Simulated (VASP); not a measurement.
# TiB2 (P6/mmm) in VASP: further runs, part 2 of 2

VASP 6.6.1.

### 3 Electric field gradients, PBEsol (8.89 Å³/atom)

This run uses another cell than the first one, of 8.89 Å³/atom.

Input file INCAR:

```
SYSTEM = TiB2
PREC = Accurate
ENCUT = 520
EDIFF = 1E-8
ISMEAR = -1
SIGMA = 0.08
LREAL = .FALSE.
LASPH = .TRUE.
NELM = 60
ALGO = Normal
ISIF = 2
LWAVE = .FALSE.
LCHARG = .FALSE.
GGA = PS
LEFG = .TRUE.
NBANDS = 16
```

Input file KPOINTS:

```
regular mesh
0
G
  15 15 13
  0 0 0
```

Input file POSCAR:

```
TiB2
1.0
    3.0690606440      0.0000000000      0.0000000000
   -1.5345303220      2.6578844835      0.0000000000
    0.0000000000      0.0000000000      3.2708838193
Ti B
1 2
Direct
    0.0000000000      0.0000000000      0.0000000000
    0.3333333333      0.6666666667      0.5000000000
    0.6666666667      0.3333333333      0.5000000000
```

Potentials or basis: VASP PAW PBE potentials, release 64 (Ti_sv, B).

Launch:

```
> cat potpaw_PBE.64/Ti_sv/POTCAR potpaw_PBE.64/B/POTCAR > POTCAR
> mpirun -np 1 vasp_std > vasp.out
```

OUTCAR:

```text
SYSTEM = TiB2
   PREC = Accurate
   ENCUT = 520
   EDIFF = 1E-8
   ISMEAR = -1
   LREAL = .FALSE.
   LASPH = .TRUE.
   NELM = 60
   ISIF = 2
   GGA = PS

 ion  position               nearest neighbor table
   1  0.000  0.000  0.000-   2 2.41   3 2.41   2 2.41   3 2.41   3 2.41   3 2.41   2 2.41   2 2.41
                             3 2.41   3 2.41   2 2.41   2 2.41
   2  0.333  0.667  0.500-   3 1.77   3 1.77   3 1.77   1 2.41   1 2.41   1 2.41   1 2.41   1 2.41
                             1 2.41
   3  0.667  0.333  0.500-   2 1.77   2 1.77   2 1.77   1 2.41   1 2.41   1 2.41   1 2.41   1 2.41
                             1 2.41

  LATTYP: Found a hexagonal cell.
[... 685 lines left out ...]
 ion       V_xx      V_yy      V_zz      V_xy      V_xz      V_yz
---------------------------------------------------------------------
   1      -9.096    -9.097    18.194    -0.001    -0.000    -0.000
   2      -2.321    -2.321     4.641    -0.000     0.000    -0.000
   3      -2.321    -2.321     4.641    -0.000    -0.000    -0.000
---------------------------------------------------------------------

 Electric field gradients after diagonalization (V/A^2)
 (convention: |V_zz| > |V_xx| > |V_yy|)
----------------------------------------------------------------------
 ion       V_xx      V_yy      V_zz     asymmetry (V_yy - V_xx)/ V_zz
----------------------------------------------------------------------
   1      -9.098    -9.096    18.194       0.000
   2      -2.321    -2.321     4.641       0.000
   3      -2.321    -2.321     4.641       0.000
----------------------------------------------------------------------

           NMR quadrupolar parameters

 Cq : quadrupolar parameter    Cq=e*Q*V_zz/h
 eta: asymmetry parameters     (V_yy - V_xx)/ V_zz
 Q  : nuclear electric quadrupole moment in mb (millibarn)
----------------------------------------------------------------------
 ion       Cq(MHz)       eta       Q (mb)
----------------------------------------------------------------------
   1       0.044       0.000       1.000
   2       0.011       0.000       1.000
   3       0.011       0.000       1.000
----------------------------------------------------------------------
```

OSZICAR:

```text
N       E                     dE             d eps       ncg     rms          rms(c)
DAV:   1     0.120283291119E+03    0.12028E+03   -0.90035E+03  6064   0.127E+03
DAV:   2    -0.234964866575E+02   -0.14378E+03   -0.13860E+03  6504   0.339E+02
DAV:   3    -0.305574502215E+02   -0.70610E+01   -0.69980E+01  8656   0.734E+01
DAV:   4    -0.307347512596E+02   -0.17730E+00   -0.17715E+00  7368   0.103E+01
DAV:   5    -0.307398002106E+02   -0.50490E-02   -0.50488E-02  8648   0.143E+00    0.161E+01
DAV:   6    -0.257594790884E+02    0.49803E+01   -0.20817E+01  8704   0.479E+01    0.366E+00
DAV:   7    -0.257331630815E+02    0.26316E-01   -0.11030E+00  6560   0.120E+01    0.317E+00
DAV:   8    -0.257329990572E+02    0.16402E-03   -0.10425E-01 10152   0.280E+00    0.729E-01
DAV:   9    -0.257278767041E+02    0.51224E-02   -0.48222E-02  7752   0.268E+00    0.247E-01
DAV:  10    -0.257272365327E+02    0.64017E-03   -0.35385E-03  7584   0.700E-01    0.601E-02
DAV:  11    -0.257272890138E+02   -0.52481E-04   -0.36890E-04  9176   0.198E-01    0.502E-02
DAV:  12    -0.257272603412E+02    0.28673E-04   -0.11639E-04  7312   0.132E-01    0.113E-02
DAV:  13    -0.257272600956E+02    0.24568E-06   -0.46189E-06  7928   0.179E-02    0.174E-03
DAV:  14    -0.257272599282E+02    0.16732E-06   -0.25923E-07  7664   0.423E-03    0.581E-04
DAV:  15    -0.257272599775E+02   -0.49243E-07   -0.27103E-08  7240   0.110E-03    0.405E-04
DAV:  16    -0.257272599644E+02    0.13047E-07   -0.39465E-09  4352   0.519E-04    0.170E-04
DAV:  17    -0.257272599723E+02   -0.78676E-08   -0.14054E-09  3304   0.300E-04
   1 F= -.25727260E+02 E0= -.25723012E+02  d E =-.849689E-02
```

It took 38 s on 1 thread of Intel Xeon Platinum 8488C (Sapphire Rapids), shared host; peak memory 0.2 GiB.

What came out:

* Free energy: -25.7273 eV
* Pressure: -13.8 GPa
* Band gap on the k mesh: zero (bands 9 and 10 overlap by 0.44 eV)
* Largest electric field gradient by atom: Ti +18.2; B +4.6 V/Å²

Electric field gradients, principal values (V/Å²):
```csv
atom,least,middle,greatest (by size)
1 Ti,-9.096,-9.098,18.194
2 B,-2.321,-2.321,4.641
3 B,-2.321,-2.321,4.641
```

Caveat: the cell stands under tension; without QUAD_EFG the Cq values of the log hold for a quadrupole moment of 1 mb, not for the nuclei; the PAW data sets were made with another functional, which shifts forces and pressure a little.

### 4 Electric field gradients, PBEsol (8.89 Å³/atom)

This run uses another cell than the first one, of 8.89 Å³/atom.

Input file INCAR:

```
PREC     = Accurate       # precision mode
ENCUT    = 520            # plane-wave cutoff, eV
EDIFF    = 1E-8           # SCF threshold, eV
ISMEAR   = -1             # smearing method
SIGMA    = 0.08           # smearing width, eV
LREAL    = F              # projectors in reciprocal space
LASPH    = T              # aspherical terms in the spheres
NELM     = 60             # most SCF steps
ALGO     = Normal         # electronic algorithm
ISIF     = 2              # what is computed and relaxed
LWAVE    = F              # write WAVECAR
LCHARG   = F              # write CHGCAR
GGA      = PS             # functional
LEFG     = T            
NBANDS   = 16             # bands
```

Input file KPOINTS:

```
regular mesh
0
Gamma
  15 15 13
```

POSCAR is that of step 3.

Potentials or basis: VASP PAW PBE potentials, release 64 (Ti_sv, B).

Launch:

```
> cat potpaw_PBE.64/Ti_sv/POTCAR potpaw_PBE.64/B/POTCAR > POTCAR
> mpirun -np 1 vasp_std > vasp.out
```

OUTCAR:

```text
PREC = Accurate
   ENCUT = 520
   EDIFF = 1E-8
   ISMEAR = -1
   LREAL = F
   LASPH = T
   NELM = 60
   ISIF = 2
   GGA = PS

 ion  position               nearest neighbor table
   1  0.000  0.000  0.000-   2 2.41   3 2.41   2 2.41   3 2.41   3 2.41   3 2.41   2 2.41   2 2.41
                             3 2.41   3 2.41   2 2.41   2 2.41
   2  0.333  0.667  0.500-   3 1.77   3 1.77   3 1.77   1 2.41   1 2.41   1 2.41   1 2.41   1 2.41
                             1 2.41
   3  0.667  0.333  0.500-   2 1.77   2 1.77   2 1.77   1 2.41   1 2.41   1 2.41   1 2.41   1 2.41
                             1 2.41

  LATTYP: Found a hexagonal cell.
 ALAT       =     3.0690606440
 C/A-ratio  =     1.0657605693

  Lattice vectors:

 A1 = (   3.0690606440,   0.0000000000,   0.0000000000)
 A2 = (  -1.5345303220,   2.6578844835,   0.0000000000)
 A3 = (   0.0000000000,   0.0000000000,   3.2708838193)

Analysis of symmetry for initial positions (statically):
=====================================================================
 Subroutine PRICEL returns:
 Original cell was already a primitive cell.

 Routine SETGRP: Setting up the symmetry group for a
 hexagonal supercell.

 Subroutine GETGRP returns: Found 24 space group operations
 (whereof 24 operations were pure point group operations)
 out of a pool of 24 trial point group operations.

The static configuration has the point symmetry D_6h.

Analysis of symmetry for dynamics (positions and initial velocities):
=====================================================================
 Subroutine PRICEL returns:
[... 608 lines left out ...]
      4     -23.6273      2.00000
      5       0.7052      2.00000
      6       0.8671      2.00000
[... 8 lines left out ...]
     15      17.9640      0.00000
     16      18.9997      0.00000

 [... further k-points ...]

------------------------ aborting loop because EDIFF is reached ----------------------------------------

  FORCE on cell =-STRESS in cart. coord.  units (eV):
  Direction    XX          YY          ZZ          XY          YZ          ZX
  --------------------------------------------------------------------------------------
  -------------------------------------------------------------------------------------
  Total       -2.2555093     -2.2555093     -2.3727015      0.0000000      0.0000000      0.0000000
  in kB     -135.4404886   -135.4404886   -142.4777344      0.0000000      0.0000000      0.0000000
  external PRESSURE =    -137.7862372 kB  Pullay stress =       0.0000000 kB

 VOLUME and BASIS-vectors are now :
 -----------------------------------------------------------------------------
  energy-cutoff  :      520.00
  volume of cell :       26.68
      direct lattice vectors                 reciprocal lattice vectors
     3.069060644  0.000000000  0.000000000     0.325832597  0.188119538  0.000000000
    -1.534530322  2.657884484  0.000000000     0.000000000  0.376239075  0.000000000
     0.000000000  0.000000000  3.270883819     0.000000000  0.000000000  0.305727765

 POSITION                                       TOTAL-FORCE (eV/Angst)
 -----------------------------------------------------------------------------------
      0.00000      0.00000      0.00000        -0.000000      0.000000     -0.000000
     -0.00000      1.77192      1.63544        -0.000000      0.000000      0.000000
      1.53453      0.88596      1.63544         0.000000     -0.000000     -0.000000
 -----------------------------------------------------------------------------------
    total drift:                               -0.000000      0.000000      0.000000

  FREE ENERGIE OF THE ION-ELECTRON SYSTEM (eV)
  ---------------------------------------------------
  free  energy   TOTEN  =       -25.7272599723 eV

  energy  without entropy=      -25.7187630837  energy(sigma->0) =      -25.72301153

 Electric field gradients (V/A^2)
---------------------------------------------------------------------
 ion       V_xx      V_yy      V_zz      V_xy      V_xz      V_yz
---------------------------------------------------------------------
   1      -9.096    -9.097    18.194    -0.001    -0.000    -0.000
   2      -2.321    -2.321     4.641    -0.000     0.000    -0.000
   3      -2.321    -2.321     4.641    -0.000    -0.000    -0.000
---------------------------------------------------------------------

 Electric field gradients after diagonalization (V/A^2)
 (convention: |V_zz| > |V_xx| > |V_yy|)
----------------------------------------------------------------------
 ion       V_xx      V_yy      V_zz     asymmetry (V_yy - V_xx)/ V_zz
----------------------------------------------------------------------
   1      -9.098    -9.096    18.194       0.000
   2      -2.321    -2.321     4.641       0.000
   3      -2.321    -2.321     4.641       0.000
----------------------------------------------------------------------

           NMR quadrupolar parameters

 Cq : quadrupolar parameter    Cq=e*Q*V_zz/h
 eta: asymmetry parameters     (V_yy - V_xx)/ V_zz
 Q  : nuclear electric quadrupole moment in mb (millibarn)
----------------------------------------------------------------------
 ion       Cq(MHz)       eta       Q (mb)
----------------------------------------------------------------------
   1       0.044       0.000       1.000
   2       0.011       0.000       1.000
   3       0.011       0.000       1.000
----------------------------------------------------------------------
```

stdout:

```text
POSCAR found type information on POSCAR TiB
 POSCAR found :  2 types and       3 ions
 scaLAPACK will be used
 -----------------------------------------------------------------------------
|                                                                             |
|                                                                             |
|     You enforced a specific xc type in the INCAR file but a different       |
|     I HOPE YOU KNOW WHAT YOU ARE DOING!                                     |
|                                                                             |
 -----------------------------------------------------------------------------

 LDA part: xc-table for (Slater+PW92), standard interpolation
 POSCAR, INCAR and KPOINTS ok, starting setup
 FFT: planning ... GRIDC
 FFT: planning ... GRID_SOFT
 FFT: planning ... GRID
 WAVECAR not read
 entering main loop
ion   1

ion   2

ion   3
```

Wall time 43 s (1 thread of Intel Xeon Platinum 8488C (Sapphire Rapids), shared host); peak memory 0.2 GiB.

Results:

* Free energy: -25.7273 eV
* Pressure: -13.8 GPa
* Band gap on the k mesh: zero (bands 9 and 10 overlap by 0.44 eV)
* Largest electric field gradient by atom: Ti +18.2; B +4.6 V/Å²

Electric field gradients, principal values (V/Å²):
```tsv
atom	least	middle	greatest (by size)
1 Ti	-9.096	-9.098	18.194
2 B	-2.321	-2.321	4.641
3 B	-2.321	-2.321	4.641
```

Caveat: the cell stands under tension; without QUAD_EFG the Cq values of the log hold for a quadrupole moment of 1 mb, not for the nuclei; the PAW data sets were made with another functional, which shifts forces and pressure a little.
